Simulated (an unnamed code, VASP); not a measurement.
**One calculation of MoS2, two programs**

```
Mo S
1.0
    -3.13421    0.00000    0.00000
    -1.56711   -2.71431    0.00000
     0.00000    0.00000   18.66356
Mo S
3 6
Cartesian
  -3.1342 -1.8095 2.9776
  -3.1342 0.0000 14.8866
  -1.5671 -0.9048 8.9321
  -3.1342 -1.8095 16.4891
  -1.5671 -2.7143 10.5346
  -1.5671 -0.9048 4.5801
  -3.1342 -1.8095 7.3296
  -3.1342 0.0000 1.3750
  -1.5671 -0.9048 13.2841
```

Alike in both runs: task single point; functional PBE; dispersion D3(BJ); k mesh 14 × 14 × 3; occupations gaussian, width 0.15 eV; no spin polarisation.

```csv
,VASP,unnamed code
version,VASP 6.6.1,unnamed code
potentials or method,"VASP PAW PBE potentials, release 64 (Mo_sv, S)","scalar-relativistic, plane waves, PAW"
plane-wave cutoff (eV),500,420
valence electrons in the cell,78,78
```

|  | VASP | unnamed code | unnamed code less VASP |
| --- | --- | --- | --- |
| gap on the k mesh at the Fermi level (eV) | none | none | - |
| pressure (GPa) | -0.3 | -0.2 | +0.11 |
| traceless stress, the component that is largest in VASP (GPa) | -0.35 | -0.34 | +0.019 |
| rms of the force components (eV/Å) | 0.038 | 0.042 | +0.0033 |

Atom by atom the forces differ by 0.006 eV/Å (rms over components). A gap of «none» marks a metal or a gap that the smearing closes.

How long it took:

|  | VASP | unnamed code |
| --- | --- | --- |
| wall time | not given | 7.8 s |
| run on | 1 core | 4 threads |
| processor | virtual AMD Turin | Intel Xeon at 2.7 GHz |
| launch command | `mpirun -np 1 vasp_std > vasp.out` | `dft run input.yaml --threads 4 --pin off --max-ram 8192MiB --backend cpu --events-out ev --progress --plain --runs-dir out` |

Each time is that of a single run on a shared host, so it is rough. A run may also have computed things that aren't shown. The unnamed code was a development build. These times show the scale of the cost.
